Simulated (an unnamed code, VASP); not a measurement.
# CrTeSe in VASP and in the unnamed code

The input POSCAR:

```
CrTeSe
1.0
    3.3180221776      0.0000000000      0.0000000000
   -1.6590110888      2.8734914961      0.0000000000
    0.0000000000      0.0000000000     30.7528300408
Cr Se Te
1 1 1
Direct
    0.3333333333      0.6666666667      0.2955225744
    0.6666666667      0.3333333333      0.3441723025
    0.6666666667      0.3333333333      0.2382731008
```

The input INCAR.step1:

```
ALGO     = Normal         # electronic algorithm
DIPOL    = 0.5 0.5 0.293
EDIFF    = 1E-4           # SCF threshold, eV
ENCUT    = 520            # plane-wave cutoff, eV
GGA      = PE             # functional
IDIPOL   = 3            
ISMEAR   = 0              # smearing method
LASPH    = T              # aspherical terms in the spheres
LCHARG   = F              # write CHGCAR
LDIPOL   = T            
LREAL    = F              # projectors in reciprocal space
LWAVE    = T              # write WAVECAR
NBANDS   = 19             # bands
NELM     = 100            # most SCF steps
PREC     = Accurate       # precision mode
SIGMA    = 0.01           # smearing width, eV
```

File INCAR.step2:

```
ALGO     = Normal         # electronic algorithm
DIPOL    = 0.5 0.5 0.293
EDIFF    = 1E-7           # SCF threshold, eV
ENCUT    = 520            # plane-wave cutoff, eV
IDIPOL   = 3            
ISIF     = 2              # what is computed and relaxed
ISMEAR   = 0              # smearing method
ISTART   = 1            
LASPH    = T              # aspherical terms in the spheres
LCHARG   = T              # write CHGCAR
LDIPOL   = T            
LELF     = T              # ELF
LMIXTAU  = T            
LREAL    = F              # projectors in reciprocal space
LVACPOTAV= T            
LVHAR    = T            
LWAVE    = F              # write WAVECAR
METAGGA  = R2SCAN         # meta-GGA
NBANDS   = 19             # bands
NELM     = 100            # most SCF steps
PREC     = Accurate       # precision mode
SIGMA    = 0.01           # smearing width, eV
```

Contents of KPOINTS:

```
k-points
0
Gamma
  12 12 1
```

Input for the unnamed code:

```yaml
crystal:
  lattice:
    - [3.3180221776, 0.0, 0.0]
    - [-1.6590110888, 2.8734914961, 0.0]
    - [0.0, 0.0, 30.7528300408]
  atoms:
    - { symbol: Cr, position: [0.3333333333, 0.6666666667, 0.2955225744] }
    - { symbol: Se, position: [0.6666666667, 0.3333333333, 0.3441723025] }
    - { symbol: Te, position: [0.6666666667, 0.3333333333, 0.2382731008] }
  periodic: [true, true, false]
kpoints:
  mp_grid: { grid: [12, 12, 1] }
  band_path:
    path:
      - [0.0, 0.0, 0.0]
      - [0.5, 0.0, 0.0]
      - [0.3333333333, 0.3333333333, 0.0]
      - [-0.0625, 0.03125, 0.0]
    npoints: 1
hamiltonian:
  xc: r2scan
scf:
  occupations: { method: fixed }
  n_extra_bands: 4
output:
  forces: true
  stress: true
  eigenvalues: true
  write_density: true
  write_potential: true
  elf: true
  volumetric_format: npy
```

Change from the starting cell: hydrostatic strain -1.0%.

Alike in both runs: task single point; functional r2SCAN; k mesh 12 × 12 × 1; no spin polarisation.

```csv
,VASP,unnamed code
version,VASP 6.6.1,unnamed code
potentials or method,"VASP PAW PBE potentials, release 64 (Cr_pv, Se, Te)","plane waves, PAW"
plane-wave cutoff (eV),520,500
occupations,"gaussian, width 0.01 eV",fixed
valence electrons in the cell,24,46
```

|  | VASP | unnamed code | unnamed code less VASP |
| --- | --- | --- | --- |
| gap on the k mesh at the Fermi level (eV) | 0.70 | 0.71 | +0.012 |
| rms of the force components (eV/Å) | 0.003 | 0.001 | -0.0018 |

VASP's potentials were made for PBE, not for r2SCAN. Atom by atom the forces differ by 0.003 eV/Å (rms over components). VASP's potentials hold 24 valence electrons a cell and the unnamed code's 46, so a difference there can come from the potentials and not from the codes. The unnamed code's warnings: xc potential rough in thin density.

Neither program's run includes spin-orbit coupling.

Time and hardware:

- unnamed code: 25 s of wall time on 4 threads of an Arm Neoverse N1, started by `dft run input.yaml --threads 4 --pin off --max-ram 5529MiB --backend cpu --events-out ev --progress --plain --runs-dir out`.

Each run was timed once on a host shared with other jobs, which can slow it. A time includes anything else that the run computed. The unnamed code was a development build.
